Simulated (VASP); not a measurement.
LaSb, 2 atoms in the cell. The structure is cubic, space group Fm-3m (No. 225). The conventional cell has a = 6.401 Å, b = 6.401 Å, c = 6.401 Å, α = 90.00°, β = 90.00°, γ = 90.00°. Within 4.2 Å of La (site symmetry m-3m) lie 6 Sb at 3.20 Å. Sb (site symmetry m-3m) has 6 La at 3.20 Å within 4.2 Å. 

* Program: VASP 6.6.1
* Task: single point
* Functional: LDA
* Potentials or basis: VASP PAW LDA potentials, release 64 (La, Sb)
* Cutoff: 500 eV
* k mesh: 12 × 12 × 12
* Occupations: gaussian, width 0.1 eV
* Spin: no spin polarisation
* Dipole correction: no
* Further INCAR settings: ALGO = Normal; EDIFF = 1e-06; NBANDS = 15

Potentials or basis: VASP PAW LDA potentials, release 64 (La, Sb).

Run with:

```console
$ cat potpaw_LDA.64/La/POTCAR potpaw_LDA.64/Sb/POTCAR > POTCAR
$ mpirun -np 1 vasp_std > vasp.out
```

Hardware: 1 thread of Intel(R) Xeon(R) Processor (Emerald Rapids), with other jobs on the host.

**Question.** How long does it take, and how much memory?

**Answer.** Run time: 120 s on 1 thread of Intel(R) Xeon(R) Processor (Emerald Rapids) (shared host), peak memory 0.24 GiB. Counts: scf iterations 12, k points 72.
